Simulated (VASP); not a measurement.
# Al3Si2I (P-6m2) in VASP: single point with PBE

Aim: the single point of Al3Si2I with PBE.

Everything below comes from runs of VASP 6.6.1. Logs are shortened: lines on timing, memory, paths and dates and some standing lists are left out, and cuts for length are marked.

## 1. The cell of the first run

It takes space group P-6m2 (No. 187, hexagonal). Conventional cell: a = 4.502 Å, b = 4.502 Å, c = 9.505 Å, α = 90.00°, β = 90.00°, γ = 120.00°. Within 3.4 Å of Al (site symmetry -6m2) lie 3 I at 2.60 Å. Al (site symmetry 3m) has 3 Si at 2.61 Å and 1 Al at 2.88 Å within 3.4 Å. Si (site symmetry 3m) has 1 Si at 2.42 Å and 3 Al at 2.61 Å within 3.2 Å. Within 3.4 Å of I (site symmetry -6m2) lie 3 Al at 2.60 Å.

The cell was generated, and may not be a known phase.

## 2. Single point, PBE

File INCAR:

```
SYSTEM = Al3Si2I
PREC = Accurate
ENCUT = 500
EDIFF = 1E-6
ISMEAR = 0
SIGMA = 0.15
LREAL = .FALSE.
LASPH = .TRUE.
NELM = 120
ALGO = Normal
ISIF = 2
LWAVE = .FALSE.
LCHARG = .FALSE.
GGA = PE
NBANDS = 21
GGA_COMPAT = .FALSE.
```

File KPOINTS:

```
Automatic mesh
0
G
  3 3 2
  0 0 0
```

File POSCAR:

```
Al3Si2I
1.0
    4.5022038303      0.0000000030      0.0000000000
   -2.2511019178      3.8990228886      0.0000000000
    0.0000000000      0.0000000000      9.5053503179
Al Si I
3 2 1
Direct
    0.0000000000      0.0000000000      0.0000000000
    0.3333333333      0.6666666667      0.6514954654
    0.3333333333      0.6666666667      0.3485045346
    0.6666666667      0.3333333333      0.3726543810
    0.6666666667      0.3333333333      0.6273456190
    0.6666666667      0.3333333333      0.0000000000
```

Potentials or basis: VASP PAW PBE potentials, release 64 (Al, Si, I).

Command:

```sh
> cat potpaw_PBE.64/Al/POTCAR potpaw_PBE.64/Si/POTCAR potpaw_PBE.64/I/POTCAR > POTCAR
> mpirun -np 1 vasp_std > vasp.out
```

OUTCAR:

```text
SYSTEM = Al3Si2I
   PREC = Accurate
   ENCUT = 500
   EDIFF = 1E-6
   ISMEAR = 0
   LREAL = .FALSE.
   LASPH = .TRUE.
   NELM = 120
   ISIF = 2
   GGA = PE

 ion  position               nearest neighbor table
   1  0.000  0.000  0.000-   6 2.60   6 2.60   6 2.60
   2  0.333  0.667  0.651-   5 2.61   5 2.61   5 2.61   3 2.88
   3  0.333  0.667  0.349-   4 2.61   4 2.61   4 2.61   2 2.88
   4  0.667  0.333  0.373-   5 2.42   3 2.61   3 2.61   3 2.61
   5  0.667  0.333  0.627-   4 2.42   2 2.61   2 2.61   2 2.61
   6  0.667  0.333  0.000-   1 2.60   1 2.60   1 2.60

  LATTYP: Found a hexagonal cell.
 ALAT       =     4.5022038303
 C/A-ratio  =     2.1112660990

  Lattice vectors:

 A1 = (   4.5022038303,   0.0000000030,   0.0000000000)
 A2 = (  -2.2511019178,   3.8990228886,   0.0000000000)
 A3 = (   0.0000000000,   0.0000000000,   9.5053503179)

Analysis of symmetry for initial positions (statically):
=====================================================================
 Subroutine PRICEL returns:
 Original cell was already a primitive cell.

 Routine SETGRP: Setting up the symmetry group for a
 hexagonal supercell.

 Subroutine GETGRP returns: Found 12 space group operations
 (whereof 12 operations were pure point group operations)
 out of a pool of 24 trial point group operations.

The static configuration has the point symmetry D_3h.

Analysis of symmetry for dynamics (positions and initial velocities):
=====================================================================
 Subroutine PRICEL returns:
 Original cell was already a primitive cell.

 Routine SETGRP: Setting up the symmetry group for a
 hexagonal supercell.

 Subroutine GETGRP returns: Found 12 space group operations
 (whereof 12 operations were pure point group operations)
 out of a pool of 24 trial point group operations.

The dynamic configuration has the point symmetry D_3h.

 Subroutine INISYM returns: Found 12 space group operations
 (whereof 12 operations are pure point group operations),
 and found     1 'primitive' translations

----------------------------------------------------------------------------------------

                                     Primitive cell

  volume of cell :     166.8588

  direct lattice vectors                    reciprocal lattice vectors
     4.502203830  0.000000003  0.000000000     0.222113444  0.128237257  0.000000000
    -2.251101918  3.899022889  0.000000000    -0.000000000  0.256474514  0.000000000
     0.000000000  0.000000000  9.505350318     0.000000000  0.000000000  0.105203908

  length of vectors
     4.502203830  4.502203830  9.505350318     0.256474514  0.256474514  0.105203908

  position of ions in fractional coordinates (direct lattice)
     0.000000000  0.000000000  0.000000000
     0.333333333  0.666666667  0.651495465
     0.333333333  0.666666667  0.348504535
     0.666666667  0.333333333  0.372654381
     0.666666667  0.333333333  0.627345619
     0.666666667  0.333333333  0.000000000

  ion indices of the primitive-cell ions
   primitive index   ion index
                 1           1
                 2           2
                 3           3
                 4           4
                 5           5
                 6           6

----------------------------------------------------------------------------------------

 KPOINTS: Automatic mesh

Automatic generation of k-mesh.
 Grid dimensions read from file:
 generate k-points for:    3    3    2

 Generating k-lattice:

  Cartesian coordinates                     Fractional coordinates (reciprocal lattice)
     0.074037815  0.042745752  0.000000000     0.333333333  0.000000000  0.000000000
    -0.000000000  0.085491505  0.000000000    -0.000000000  0.333333333  0.000000000
     0.000000000  0.000000000  0.052601954     0.000000000  0.000000000  0.500000000

  Length of vectors
     0.085491505  0.085491505  0.052601954

  Shift w.r.t. Gamma in fractional coordinates (k-lattice)
     0.000000000  0.000000000  0.000000000

 Subroutine IBZKPT returns following result:
 ===========================================

 Found      6 irreducible k-points:

 Following reciprocal coordinates:
            Coordinates               Weight
  0.000000  0.000000  0.000000      1.000000
  0.333333  0.000000  0.000000      6.000000
  0.333333  0.333333  0.000000      2.000000
  0.000000  0.000000  0.500000      1.000000
  0.333333  0.000000  0.500000      6.000000
  0.333333  0.333333  0.500000      2.000000
   k-points           NKPTS =      6   k-points in BZ     NKDIM =      6   number of bands    NBANDS=     21
   number of dos      NEDOS =    301   number of ions     NIONS =      6
   total plane-waves  NPLWV =  90720
   dimension x,y,z NGX =    36 NGY =   36 NGZ =   70
   dimension x,y,z NGXF=    72 NGYF=   72 NGZF=  140
   ions per type =               3   2   1
   NGX,Y,Z   is equivalent  to a cutoff of  13.29, 13.29, 12.24 a.u.
   NGXF,Y,Z  is equivalent  to a cutoff of  26.59, 26.59, 24.49 a.u.
 SYSTEM =  Al3Si2I
   PREC   = accura    normal or accurate (medium, high low for compatibility)
   ISTART =      0    job   : 0-new  1-cont  2-samecut
   ICHARG =      2    charge: 1-file 2-atom 10-const
   ISPIN  =      1    spin polarized calculation?
   LNONCOLLINEAR =      F non collinear calculations
   LSORBIT =      F    spin-orbit coupling
   LASPH  =      T    aspherical Exc in radial PAW
   ENCUT  =  500.0 eV  36.75 Ry    6.06 a.u.   8.21  8.21 17.33*2*pi/ulx,y,z
   NELM   =    120;   NELMIN=  2; NELMDL= -5     # of ELM steps
   EDIFF  = 0.1E-05   stopping-criterion for ELM
   LREAL  =      F    real-space projection
[... 7 lines left out ...]
   TEBEG  =    0.0;   TEEND  =   0.0 temperature during run
   PSTRESS=    0.0 pullay stress
   NELECT =      24.0000    total number of electrons
   NUPDOWN=      -1.0000    fix difference up-down
   EMIN   =  10.00;   EMAX   =-10.00  energy-range for DOS
   EFERMI =   0.00;   METHOD = LEGACY
   ISMEAR =     0;   SIGMA  =   0.15  broadening in eV -4-tet -1-fermi 0-gaus
   EFERMI_NEDOS =   21; number of points for ismear=-14 and -15
   IALGO  =     38    algorithm
   IMIX   =      4    mixing-type and parameters
     AMIX     =   0.40;   BMIX     =  1.00
     AMIX_MAG =   1.60;   BMIX_MAG =  1.00
  volume/ion in A,a.u.               =      27.81       187.67
  Fermi-wavevector in a.u.,A,eV,Ry     =   0.857753  1.620918 10.010352  0.735740
  Thomas-Fermi vector in A             =   1.974854
   LORBIT       =      0    0 simple, 1 ext, 2 COOP (PROOUT), +10 PAW based schemes
   GGA     = PE    functional components
   LHFCALC =     F    Hartree Fock is set to
   AEXX    =    0.0000 exact exchange contribution
   IVDW    =     0    specifies the selected vdW correction
   LEPSILON=     F    determine dielectric tensor
   LRPA    =     F    only Hartree local field effects (RPA)
 non-spin polarized calculation
 Gauss-broadening in eV      SIGMA  =   0.15
  energy-cutoff  :      500.00
  volume of cell :      166.86
 maximum number of plane-waves:      4258
 NGX is ok and might be reduce to    36

 number of electron      23.9999999 magnetization

 Free energy of the ion-electron system (eV)
  ---------------------------------------------------
  ext. energy  EPLUGINS =         0.00000000
  ---------------------------------------------------
  free energy    TOTEN  =       -19.71967026 eV

  energy without entropy =      -19.68063631  energy(sigma->0) =      -19.70015328

 E-fermi :   4.2815     XC(G=0):  -8.4299

 val. band max:        4.1956803744   @ k =   0.3333   0.0000   0.5000
 cond. band min:       4.4768950402   @ k =   0.3333   0.3333   0.5000
 fundamental gap:      0.2812146658
 Fermi energy:         4.2814727486

 k-point     1 :       0.0000    0.0000    0.0000
  band No.  band energies     occupation
      1     -11.1033      2.00000
      2      -5.2106      2.00000
      3      -3.1686      2.00000
      4      -0.8613      2.00000
      5      -0.8613      2.00000
      6      -0.2450      2.00000
      7       0.9801      2.00000
      8       2.0477      2.00000
      9       3.0688      2.00000
     10       3.0688      2.00000
     11       3.2571      2.00000
     12       4.7838      0.00000
     13       4.7838      0.00000
     14       5.2602      0.00000
     15       5.5174      0.00000
     16       5.5174      0.00000
     17       7.0083      0.00000
     18       7.0083      0.00000
     19       7.5212      0.00000
     20       7.6719      0.00000
     21       8.1375      0.00000

 k-point     2 :       0.3333    0.0000    0.0000
  band No.  band energies     occupation
      1     -10.8241      2.00000
      2      -4.5137      2.00000
      3      -3.1677      2.00000
      4      -2.4018      2.00000
      5      -1.3200      2.00000
      6      -0.6103      2.00000
      7       0.2017      2.00000
      8       1.3857      2.00000
      9       2.2166      2.00000
     10       2.3468      2.00000
     11       3.1906      2.00000
     12       4.0274      1.98341
     13       4.7355      0.00002
     14       5.1111      0.00000
     15       5.6004      0.00000
     16       6.5623      0.00000
     17       7.2531      0.00000
     18       7.8344      0.00000
     19       8.5071      0.00000
     20       8.8832      0.00000
     21       9.5739      0.00000

 k-point     3 :       0.3333    0.3333    0.0000
  band No.  band energies     occupation
      1     -10.6674      2.00000
      2      -3.9254      2.00000
      3      -3.5226      2.00000
      4      -2.3465      2.00000
      5      -1.7250      2.00000
      6      -1.4004      2.00000
      7       0.4547      2.00000
      8       0.5705      2.00000
      9       1.0021      2.00000
     10       2.3958      2.00000
     11       2.9796      2.00000
     12       4.6575      0.00039
     13       5.1917      0.00000
     14       5.2389      0.00000
     15       6.5826      0.00000
     16       7.1447      0.00000
     17       7.3667      0.00000
     18       8.0942      0.00000
     19       8.3014      0.00000
     20       8.8136      0.00000
     21       9.2227      0.00000

 k-point     4 :       0.0000    0.0000    0.5000
  band No.  band energies     occupation
      1     -11.1030      2.00000
      2      -5.2628      2.00000
      3      -2.8426      2.00000
      4      -1.1038      2.00000
      5      -0.8608      2.00000
      6      -0.8608      2.00000
      7       1.4804      2.00000
      8       2.3692      2.00000
      9       3.0520      2.00000
     10       3.0520      2.00000
     11       3.5054      2.00000
     12       4.7839      0.00000
     13       4.7839      0.00000
     14       5.5910      0.00000
     15       5.6171      0.00000
     16       5.6171      0.00000
     17       6.4962      0.00000
     18       6.5055      0.00000
     19       6.8433      0.00000
     20       6.8433      0.00000
     21       8.6918      0.00000

 k-point     5 :       0.3333    0.0000    0.5000
  band No.  band energies     occupation
      1     -10.8239      2.00000
      2      -4.5584      2.00000
      3      -3.1842      2.00000
      4      -2.0283      2.00000
      5      -1.3190      2.00000
      6      -0.6852      2.00000
      7      -0.5390      2.00000
      8       1.5273      2.00000
      9       2.3116      2.00000
     10       3.0942      2.00000
     11       3.1994      2.00000
     12       4.1227      1.86570
     13       4.1957      1.58140
     14       5.1292      0.00000
     15       6.2094      0.00000
     16       6.5177      0.00000
     17       7.0376      0.00000
     18       7.3344      0.00000
     19       7.9029      0.00000
     20       8.5126      0.00000
     21       8.9658      0.00000

 k-point     6 :       0.3333    0.3333    0.5000
  band No.  band energies     occupation
      1     -10.6673      2.00000
      2      -3.9721      2.00000
      3      -3.5216      2.00000
      4      -2.3017      2.00000
      5      -1.5194      2.00000
      6      -1.3116      2.00000
      7      -0.2077      2.00000
      8       0.6353      2.00000
      9       0.9010      2.00000
     10       2.7762      2.00000
     11       3.8256      1.99998
     12       4.1839      1.64260
     13       4.4769      0.06541
     14       5.3046      0.00000
     15       6.7940      0.00000
     16       7.1495      0.00000
     17       7.6449      0.00000
     18       7.8570      0.00000
     19       8.8128      0.00000
     20       9.1212      0.00000
     21       9.3420      0.00000

------------------------ aborting loop because EDIFF is reached ----------------------------------------

  FORCE on cell =-STRESS in cart. coord.  units (eV):
  Direction    XX          YY          ZZ          XY          YZ          ZX
  --------------------------------------------------------------------------------------
  -------------------------------------------------------------------------------------
  Total       -0.0635539     -0.0635539     -0.0791127      0.0000000     -0.0000000      0.0000000
  in kB       -0.6102440     -0.6102440     -0.7596396      0.0000000     -0.0000000      0.0000000
  external PRESSURE =      -0.6600425 kB  Pullay stress =       0.0000000 kB

 VOLUME and BASIS-vectors are now :
 -----------------------------------------------------------------------------
  energy-cutoff  :      500.00
  volume of cell :      166.86
      direct lattice vectors                 reciprocal lattice vectors
     4.502203830  0.000000003  0.000000000     0.222113444  0.128237257  0.000000000
    -2.251101918  3.899022889  0.000000000    -0.000000000  0.256474514  0.000000000
     0.000000000  0.000000000  9.505350318     0.000000000  0.000000000  0.105203908

 POSITION                                       TOTAL-FORCE (eV/Angst)
 -----------------------------------------------------------------------------------
      0.00000      0.00000      0.00000         0.000000      0.000000      0.000000
     -0.00000      2.59935      6.19269         0.000000     -0.000000     -0.028083
     -0.00000      2.59935      3.31266         0.000000     -0.000000      0.028083
      2.25110      1.29967      3.54221         0.000000     -0.000000      0.010125
      2.25110      1.29967      5.96314         0.000000     -0.000000     -0.010125
      2.25110      1.29967      0.00000        -0.000000     -0.000000      0.000000
 -----------------------------------------------------------------------------------
    total drift:                               -0.000000      0.000000      0.000000

  FREE ENERGIE OF THE ION-ELECTRON SYSTEM (eV)
  ---------------------------------------------------
  free  energy   TOTEN  =       -19.7196702590 eV

  energy  without entropy=      -19.6806363106  energy(sigma->0) =      -19.70015328
```

It took 28 s on 1 thread of Intel Xeon 8481C, shared host; peak memory 0.28 GiB.

What came out:

- Free energy: -19.7197 eV
- Pressure: -0.1 GPa
- Largest force: 0.028 eV/Å
- Band gap on the k mesh: zero (bands 12 and 13 overlap by 0.59 eV)

Forces on the atoms (eV/Å):
```
Al   0.000  0.000  0.000
Al   0.000  0.000 -0.028
Al   0.000  0.000  0.028
Si   0.000  0.000  0.010
Si   0.000  0.000 -0.010
I    0.000  0.000  0.000
```

Caveat: the k points lie up to 0.54 Å⁻¹ apart, too coarse for converged energies and pressures of a metal; spin-orbit coupling is left out, which moves the levels of the heavy elements.

The gap in the log of VASP goes by the Fermi energy; the results here count the filled bands.